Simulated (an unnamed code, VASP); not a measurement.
**HfN in VASP and in the unnamed code**

```
Hf N
1.0
     0.00000    2.43972    2.34936
     2.43972    0.00000    2.34936
     2.43972    2.43972    0.00000
Hf N
1 1
Cartesian
  0.0000 0.0000 0.0000
  2.4397 2.4397 2.3494
```

Change from the starting cell: strain +0.080 along x and y, +0.040 along z, atoms carried along.

Alike in both runs: task single point; functional PBE; k mesh 18 × 18 × 18; occupations gaussian, width 0.15 eV; no spin polarisation.

|  | VASP | unnamed code |
| --- | --- | --- |
| version | VASP 6.6.1 | unnamed code |
| potentials or method | VASP PAW PBE potentials, release 64 (Hf_pv, N) | scalar-relativistic, plane waves, PAW |
| plane-wave cutoff (eV) | 520 | 420 |
| valence electrons in the cell | 15 | 31 |

```csv
,VASP,unnamed code,unnamed code less VASP
gap on the k mesh at the Fermi level (eV),none,none,-
pressure (GPa),-32.5,-30.8,+1.68
"traceless stress, the component that is largest in VASP (GPa)",4.11,4.27,+0.160
```

A gap of «none» marks a metal or a gap that the smearing closes. Both programs put the cell under strong tension, so it lies far from rest at this level. VASP's potentials hold 15 valence electrons a cell and the unnamed code's 31, so a difference there can come from the potentials and not from the codes.

Neither program's run includes spin-orbit coupling. Noted on VASP's run: the cell as given lies far from equilibrium.

How long it took:

|  | VASP | unnamed code |
| --- | --- | --- |
| wall time | not given | 12 s |
| run on | 1 core | 1 thread |
| processor | Intel Xeon Platinum 8488C (Sapphire Rapids) | Arm Neoverse V1 |
| launch command | `mpirun -np 1 vasp_std > vasp.out` | `dft run input.yaml --threads 1 --pin off --max-ram 2560MiB --backend cpu --events-out ev --progress --plain --runs-dir out` |

Each time is that of a single run on a shared host, so it is rough. A run may also have computed things that aren't shown. The unnamed code was a development build. These times show the scale of the cost.
